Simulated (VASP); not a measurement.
Runs of VASP 6.6.1 on Pt. The structure is that of space group P6_3/mmc (No. 194), or close to it. The cells are those of the table. This isn't the form of Pt at room conditions, which is fcc.

```csv
spin,fixed moment (μB),cell,pressure (GPa),moment (μB)
collinear,0.5,"a = 2.787, b = 2.787, c = 4.813 Å, angles 90.0, 90.0, 120.0°, 2 atoms",-20.7,0.50
collinear,0.5,"a = 2.748, b = 2.748, c = 4.746 Å, angles 90.0, 90.0, 120.0°, 2 atoms",-11.8,0.50
collinear,0.9,"a = 2.708, b = 2.708, c = 4.677 Å, angles 90.0, 90.0, 120.0°, 2 atoms",(b),0.90
collinear,0.5,"a = 2.667, b = 2.667, c = 4.605 Å, angles 90.0, 90.0, 120.0°, 2 atoms",15.9,0.50
collinear,0.2,"a = 2.624, b = 2.624, c = 4.532 Å, angles 90.0, 90.0, 120.0°, 2 atoms",(a),0.20
collinear,0.8,"a = 2.825, b = 2.825, c = 4.878 Å, angles 90.0, 90.0, 120.0°, 2 atoms",-26.8,0.80
collinear,1.0,"a = 2.748, b = 2.748, c = 4.746 Å, angles 90.0, 90.0, 120.0°, 2 atoms",-10.9,1.00
off,-,"a = 2.787, b = 2.787, c = 4.813 Å, angles 90.0, 90.0, 120.0°, 2 atoms",-20.9,-
```

Alike in all rows: task single point; level LDA; potentials or basis VASP PAW LDA potentials, release 64 (Pt_sv_GW); k mesh 21 × 21 × 10; cutoff (eV) 570; smearing gaussian 0.15 eV.

Question: Estimate the missing entries.

Answer: (a) 36.4; (b) 0.8.

Caveats: the total moment is fixed, so each spin has its own Fermi level and the state may be an excited one (at least some runs); the cell stands under tension (at least some runs); the cell stands under pressure (at least some runs); the stress differs along the axes, from 33 to 38 GPa (at least some runs).

Cost: 8 timed runs behind this (LDA single point; inputs of 2 atoms) needed 2.8 to 8.5 min of wall time each (median 3.1 min), on one MPI rank of various AMD EPYC and Intel Xeon processors. Launch command: `mpirun -np 1 vasp_std > vasp.out`. The hosts were shared, so the times are rough.
